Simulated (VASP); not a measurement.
# As in VASP: single point with PBE+D3(BJ)

Aim: the single point of As with PBE+D3(BJ).

Program: VASP 6.6.1. These are calculated values, not measurements. Logs are shortened: lines on timing, memory, paths and dates and some standing lists are left out, and cuts for length are marked.

## Step 1: The cell of the first run

The cell holds a sheet with vacuum, 2 atoms: a = 3.571 Å, b = 3.571 Å, c = 26.600 Å, α = 90.00°, β = 90.00°, γ = 120.00°.

## Step 2: Single point, PBE+D3(BJ)

INCAR reads:

```
PREC = Accurate ; ENCUT = 400
EDIFF = 1E-6 ; ISMEAR = 0
SIGMA = 0.03 ; LREAL = False
LASPH = True ; NELM = 120
ALGO = Normal ; ISIF = 2
LWAVE = False ; LCHARG = False
LDIPOL = True ; IDIPOL = 3
DIPOL = 0.5 0.5 0.289 ; GGA = PE
IVDW = 12 ; NBANDS = 12
GGA_COMPAT = False ; NELMDL = -8
```

KPOINTS reads:

```
Automatic mesh
0
Gamma
  12 12 1
```

POSCAR reads:

```
As
1.0
    3.5708954752      0.0000000000      0.0000000000
   -1.7854477376      3.0924861957      0.0000000000
    0.0000000000      0.0000000000     26.6000000028
As
2
Direct
    0.3333333333      0.6666666667      0.2631908321
    0.6666666667      0.3333333333      0.3157565363
```

Potentials or basis: VASP PAW PBE potentials, release 64 (As).

On the command line:

```bash
$ cat potpaw_PBE.64/As/POTCAR > POTCAR
$ mpirun -np 1 vasp_std > vasp.out
```

OUTCAR:

```text
PREC = Accurate
   ENCUT = 400
   EDIFF = 1E-6
   ISMEAR = 0
   LREAL = False
   LASPH = True
   NELM = 120
   ISIF = 2
   GGA = PE
   IVDW = 12
   NELMDL = -8
 IVDW          = 12

 ion  position               nearest neighbor table
   1  0.333  0.667  0.263-   2 2.49   2 2.49   2 2.49
   2  0.667  0.333  0.316-   1 2.49   1 2.49   1 2.49

  LATTYP: Found a hexagonal cell.
 ALAT       =     3.5708954752
 C/A-ratio  =     7.4491119070

  Lattice vectors:

 A1 = (   3.5708954752,   0.0000000000,   0.0000000000)
 A2 = (  -1.7854477376,   3.0924861957,   0.0000000000)
 A3 = (   0.0000000000,   0.0000000000,  26.6000000028)

Analysis of symmetry for initial positions (statically):
=====================================================================
 Subroutine PRICEL returns:
 Original cell was already a primitive cell.

 Routine SETGRP: Setting up the symmetry group for a
 hexagonal supercell.

 Subroutine GETGRP returns: Found 12 space group operations
 (whereof  6 operations were pure point group operations)
 out of a pool of 24 trial point group operations.

The static configuration has the point symmetry C_3v.
 The point group associated with its full space group is D_3d.

Analysis of symmetry for dynamics (positions and initial velocities):
=====================================================================
 Subroutine PRICEL returns:
 Original cell was already a primitive cell.

 Routine SETGRP: Setting up the symmetry group for a
 hexagonal supercell.

 Subroutine GETGRP returns: Found 12 space group operations
 (whereof  6 operations were pure point group operations)
 out of a pool of 24 trial point group operations.

The dynamic configuration has the point symmetry C_3v.
 The point group associated with its full space group is D_3d.

 Subroutine INISYM returns: Found 12 space group operations
 (whereof  6 operations are pure point group operations),
 and found     1 'primitive' translations

----------------------------------------------------------------------------------------

                                     Primitive cell

  volume of cell :     293.7423

  direct lattice vectors                    reciprocal lattice vectors
     3.570895475  0.000000000  0.000000000     0.280041801  0.161682209  0.000000000
    -1.785447738  3.092486196  0.000000000     0.000000000  0.323364418  0.000000000
     0.000000000  0.000000000 26.600000003     0.000000000  0.000000000  0.037593985

  length of vectors
     3.570895475  3.570895475 26.600000003     0.323364418  0.323364418  0.037593985

  position of ions in fractional coordinates (direct lattice)
     0.333333333  0.666666667  0.263190832
     0.666666667  0.333333333  0.315756536

  ion indices of the primitive-cell ions
   primitive index   ion index
                 1           1
                 2           2

----------------------------------------------------------------------------------------

 KPOINTS: Automatic mesh

Automatic generation of k-mesh.
 Grid dimensions read from file:
 generate k-points for:   12   12    1

 Generating k-lattice:

  Cartesian coordinates                     Fractional coordinates (reciprocal lattice)
     0.023336817  0.013473517  0.000000000     0.083333333  0.000000000  0.000000000
     0.000000000  0.026947035  0.000000000     0.000000000  0.083333333  0.000000000
     0.000000000  0.000000000  0.037593985     0.000000000  0.000000000  1.000000000

  Length of vectors
     0.026947035  0.026947035  0.037593985

  Shift w.r.t. Gamma in fractional coordinates (k-lattice)
     0.000000000  0.000000000  0.000000000

 Subroutine IBZKPT returns following result:
 ===========================================

 Found     19 irreducible k-points:

 Following reciprocal coordinates:
            Coordinates               Weight
  0.000000  0.000000  0.000000      1.000000
  0.083333 -0.000000  0.000000      6.000000
  0.166667  0.000000  0.000000      6.000000
  0.250000 -0.000000  0.000000      6.000000
  0.333333  0.000000  0.000000      6.000000
  0.416667  0.000000  0.000000      6.000000
[... 11 lines left out ...]
  0.333333  0.250000  0.000000     12.000000
  0.333333  0.333333  0.000000      2.000000
   k-points           NKPTS =     19   k-points in BZ     NKDIM =     19   number of bands    NBANDS=     12
   number of dos      NEDOS =    301   number of ions     NIONS =      2
   total plane-waves  NPLWV = 103680
   dimension x,y,z NGX =    24 NGY =   24 NGZ =  180
   dimension x,y,z NGXF=    48 NGYF=   48 NGZF=  360
   ions per type =               2
   NGX,Y,Z   is equivalent  to a cutoff of  11.17, 11.17, 11.25 a.u.
   NGXF,Y,Z  is equivalent  to a cutoff of  22.35, 22.35, 22.50 a.u.
 SYSTEM =  unknown system
   PREC   = accura    normal or accurate (medium, high low for compatibility)
   ISTART =      0    job   : 0-new  1-cont  2-samecut
   ICHARG =      2    charge: 1-file 2-atom 10-const
   ISPIN  =      1    spin polarized calculation?
   LNONCOLLINEAR =      F non collinear calculations
   LSORBIT =      F    spin-orbit coupling
   LASPH  =      T    aspherical Exc in radial PAW
   ENCUT  =  400.0 eV  29.40 Ry    5.42 a.u.   5.82  5.82 43.38*2*pi/ulx,y,z
   NELM   =    120;   NELMIN=  2; NELMDL= -8     # of ELM steps
   EDIFF  = 0.1E-05   stopping-criterion for ELM
   LREAL  =      F    real-space projection
   EDIFFG = 0.1E-04   stopping-criterion for IOM
   NSW    =      0    number of steps for IOM
   IBRION =     -1    ionic relax: 0-MD 1-quasi-New 2-CG
   NFREE  =      0    steps in history (QN), initial steepest desc. (CG)
   ISIF   =      2    stress and relaxation
   ISYM   =      2    0-nonsym 1-usesym 2-fastsym
   POTIM  = 0.5000    time-step for ionic-motion
   TEBEG  =    0.0;   TEEND  =   0.0 temperature during run
   PSTRESS=    0.0 pullay stress
   NELECT =      10.0000    total number of electrons
   NUPDOWN=      -1.0000    fix difference up-down
   EMIN   =  10.00;   EMAX   =-10.00  energy-range for DOS
   EFERMI =   0.00;   METHOD = LEGACY
   ISMEAR =     0;   SIGMA  =   0.03  broadening in eV -4-tet -1-fermi 0-gaus
   EFERMI_NEDOS =   21; number of points for ismear=-14 and -15
   IALGO  =     38    algorithm
   IMIX   =      4    mixing-type and parameters
     AMIX     =   0.40;   BMIX     =  1.00
     AMIX_MAG =   1.60;   BMIX_MAG =  1.00
  volume/ion in A,a.u.               =     146.87       991.14
  Fermi-wavevector in a.u.,A,eV,Ry     =   0.530582  1.002655  3.830277  0.281517
  Thomas-Fermi vector in A             =   1.553210
   LORBIT       =      0    0 simple, 1 ext, 2 COOP (PROOUT), +10 PAW based schemes
   GGA     = PE    functional components
   LHFCALC =     F    Hartree Fock is set to
   AEXX    =    0.0000 exact exchange contribution
   IVDW    =    12    specifies the selected vdW correction
   LEPSILON=     F    determine dielectric tensor
   LRPA    =     F    only Hartree local field effects (RPA)
 non-spin polarized calculation
 Gauss-broadening in eV      SIGMA  =   0.03
  energy-cutoff  :      400.00
  volume of cell :      293.74
 maximum number of plane-waves:      5380
 NGX is ok and might be reduce to    24

 dipolmoment           0.000000      0.000000     -0.000005 electrons x Angstroem

 number of electron      10.0000000 magnetization

 dipolmoment           0.000000      0.000000      0.000000 electrons x Angstroem

 Free energy of the ion-electron system (eV)
  ---------------------------------------------------
  ext. energy  EPLUGINS =         0.00000000
  ---------------------------------------------------
  free energy    TOTEN  =        -9.32823577 eV

  energy without entropy =       -9.32823577  energy(sigma->0) =       -9.32823577

 E-fermi :  -3.6550     XC(G=0):  -1.9859

 val. band max:       -3.8443032288   @ k =   0.0000   0.0000   0.0000
 cond. band min:      -2.2958161743   @ k =   0.3333   0.0000   0.0000
 fundamental gap:      1.5484870546
 Fermi energy:        -3.6550154380

 k-point     1 :       0.0000    0.0000    0.0000
  band No.  band energies     occupation
      1     -17.5281      2.00000
      2     -11.1285      2.00000
      3      -4.5395      2.00000
      4      -3.8443      2.00000
      5      -3.8443      2.00000
      6      -1.8090      0.00000
      7      -0.3275      0.00000
      8      -0.3275      0.00000
      9       0.9148      0.00000
     10       1.1717      0.00000
     11       1.6022      0.00000
     12       1.9050      0.00000

 k-point     2 :       0.0833   -0.0000    0.0000
  band No.  band energies     occupation
      1     -17.4334      2.00000
      2     -11.1095      2.00000
      3      -4.7608      2.00000
      4      -4.4907      2.00000
      5      -4.0591      2.00000
      6      -1.2059      0.00000
      7      -0.4274      0.00000
      8      -0.1105      0.00000
      9       1.0552      0.00000
     10       1.2844      0.00000
     11       1.7113      0.00000
     12       2.0177      0.00000

 k-point     3 :       0.1667    0.0000    0.0000
  band No.  band energies     occupation
      1     -17.1521      2.00000
      2     -11.1001      2.00000
      3      -6.1305      2.00000
      4      -4.5333      2.00000
      5      -4.3812      2.00000
      6      -1.5926      0.00000
      7       0.2811      0.00000
      8       0.3100      0.00000
      9       1.4009      0.00000
     10       1.6361      0.00000
     11       2.0356      0.00000
     12       2.3441      0.00000
[... 211 lines left out ...]
 k-point    18 :       0.3333    0.2500    0.0000
  band No.  band energies     occupation
      1     -14.5243      2.00000
      2     -13.2722      2.00000
      3      -8.1243      2.00000
      4      -6.4185      2.00000
      5      -5.4891      2.00000
      6      -1.7055      0.00000
      7       0.1951      0.00000
      8       0.8232      0.00000
      9       3.8921      0.00000
     10       4.4760      0.00000
     11       4.6946      0.00000
     12       5.2272      0.00000

 k-point    19 :       0.3333    0.3333    0.0000
  band No.  band energies     occupation
      1     -13.8806      2.00000
      2     -13.8806      2.00000
      3      -8.3641      2.00000
      4      -5.9327      2.00000
      5      -5.9327      2.00000
      6      -1.9603      0.00000
      7       0.6905      0.00000
      8       0.6905      0.00000
      9       4.1904      0.00000
     10       5.1260      0.00000
     11       5.1260      0.00000
     12       5.9012      0.00000

------------------------ aborting loop because EDIFF is reached ----------------------------------------

 vacuum level on the upper side and lower side of the slab       (xc-potential included)        -0.008        -0.008

 Edisp (eV)   -0.42372

 E8    (eV) :    -0.1923

  FORCE on cell =-STRESS in cart. coord.  units (eV):
  Direction    XX          YY          ZZ          XY          YZ          ZX
  --------------------------------------------------------------------------------------
  -------------------------------------------------------------------------------------
  Total       0.07151     0.07151     0.11801     0.00000     0.00000    -0.00000
  in kB       0.39005     0.39005     0.64368     0.00000     0.00000    -0.00000
  external pressure =        0.47 kB  Pullay stress =        0.00 kB

 VOLUME and BASIS-vectors are now :
 -----------------------------------------------------------------------------
  energy-cutoff  :      400.00
  volume of cell :      293.74
      direct lattice vectors                 reciprocal lattice vectors
     3.570895475  0.000000000  0.000000000     0.280041801  0.161682209  0.000000000
    -1.785447738  3.092486196  0.000000000     0.000000000  0.323364418  0.000000000
     0.000000000  0.000000000 26.600000003     0.000000000  0.000000000  0.037593985

 POSITION                                       TOTAL-FORCE (eV/Angst)
 -----------------------------------------------------------------------------------
     -0.00000      2.06166      7.00088         0.000000      0.000000     -0.089798
      1.78545      1.03083      8.39912        -0.000000     -0.000000      0.089798
 -----------------------------------------------------------------------------------
    total drift:                                0.000000     -0.000000      0.000002

  FREE ENERGIE OF THE ION-ELECTRON SYSTEM (eV)
  ---------------------------------------------------
  free  energy   TOTEN  =        -9.7519606665 eV

  energy  without entropy=       -9.7519606665  energy(sigma->0) =       -9.75196067

 vacuum level on the upper side and lower side of the slab         1.430         1.429
```

Wall time 85 s (1 thread of Intel Xeon 8481C, shared host); peak memory 0.3 GiB.

What came out:

| Property | Result |
| --- | --- |
| Free energy | -9.7520 eV |
| Largest force | 0.090 eV/Å |
| Band gap on the k mesh | 1.55 eV (least direct gap 2.04 eV) |
| Dispersion energy per atom | -0.212 eV |

Forces on the atoms (eV/Å):
```
As   0.000  0.000 -0.090
As   0.000  0.000  0.090
```

Levels at points of the mesh, in eV from the valence-band top:
```
           k point  band 1  band 2  band 3  band 4  band 5  band 6  band 7  band 8  band 9  band 10
(0.00, 0.00, 0.00)  -13.68   -7.28   -0.70    0.00    0.00    2.04    3.52    3.52    4.76     5.02
(0.50, 0.00, 0.00)  -11.18   -9.21   -3.53   -1.94   -1.69    1.93    3.04    4.51    6.18     8.27
```
